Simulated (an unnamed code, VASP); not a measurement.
One calculation of ZrO2, two programs

Contents of INCAR:

```
SYSTEM = ZrO2
PREC = Accurate
ENCUT = 600
EDIFF = 1E-6
ISMEAR = 0
SIGMA = 0.1
LREAL = .FALSE.
LASPH = .TRUE.
NELM = 120
ALGO = Normal
ISIF = 2
LWAVE = .FALSE.
LCHARG = .FALSE.
GGA = PE
NBANDS = 33
GGA_COMPAT = .FALSE.
```

Contents of KPOINTS:

```
regular mesh
0
G
  6 6 4
  0 0 0
```

The input POSCAR:

```
ZrO2
1.0
    3.6059698533     -0.0548953487      0.0593608116
    0.0055500602      3.5821780605      0.0729674661
   -0.0023496348     -0.0751016363      5.1560213539
Zr O
2 4
Direct
    0.0282059849     -0.0077740447      0.0003803766
    0.5067993040      0.4868370230      0.5000239394
   -0.0000148559      0.4707228780      0.2147943752
    0.0100191627      0.4895648791      0.7010118030
    0.5084307896     -0.0043606643      0.2941866052
    0.4757530423      0.0092530293      0.7984357455
```

Input for the unnamed code:

```yaml
crystal:
  lattice:
    - [3.6059698533, -0.0548953487, 0.0593608116]
    - [0.0055500602, 3.5821780605, 0.0729674661]
    - [-0.0023496348, -0.0751016363, 5.1560213539]
  atoms:
    - { symbol: Zr, position: [0.0282059849, -0.0077740447, 0.0003803766] }
    - { symbol: Zr, position: [0.506799304, 0.486837023, 0.5000239394] }
    - { symbol: O, position: [-1.48559e-05, 0.470722878, 0.2147943752] }
    - { symbol: O, position: [0.0100191627, 0.4895648791, 0.701011803] }
    - { symbol: O, position: [0.5084307896, -0.0043606643, 0.2941866052] }
    - { symbol: O, position: [0.4757530423, 0.0092530293, 0.7984357455] }
basis:
  ecutwfc: 420
kpoints:
  mp_grid: { grid: [6, 6, 4] }
hamiltonian:
  xc: pbe
  pseudopotentials: { kind: paw }
scf:
  occupations: { method: gaussian, width: 0.1 }
output:
  forces: true
  stress: true
  eigenvalues: true
```

Alike in both runs: task single point; functional PBE; k mesh 6 × 6 × 4; occupations gaussian, width 0.1 eV; no spin polarisation.

|  | VASP | unnamed code |
| --- | --- | --- |
| version | VASP 6.6.1 | unnamed code |
| potentials or method | VASP PAW PBE potentials, release 64 (Zr_sv, O) | scalar-relativistic, plane waves, PAW |
| plane-wave cutoff (eV) | 600 | 420 |
| valence electrons in the cell | 48 | 48 |

```tsv
	VASP	unnamed code	unnamed code less VASP
gap on the k mesh at the Fermi level (eV)	4.04	4.04	+0.004
least direct gap on the mesh (eV)	4.11	4.11	+0.006
pressure (GPa)	9.3	9.1	-0.19
traceless stress, the component that is largest in VASP (GPa)	-6.90	-6.70	+0.204
rms of the force components (eV/Å)	1.029	1.006	-0.0234
```

Atom by atom the forces differ by 0.027 eV/Å (rms over components).

Time and hardware:

|  | unnamed code | VASP |
| --- | --- | --- |
| wall time | 4.8 s | not given |
| run on | 2 threads | 1 core |
| processor | Arm Neoverse V2 | virtual AMD Turin |
| launch command | `dft run input.yaml --threads 2 --pin off --max-ram 5120MiB --backend cpu --events-out ev --progress --plain --runs-dir out` | `mpirun -np 1 vasp_std > vasp.out` |

Each time is that of a single run on a shared host, so it is rough. A time includes anything else that the run computed. The unnamed code was a development build.
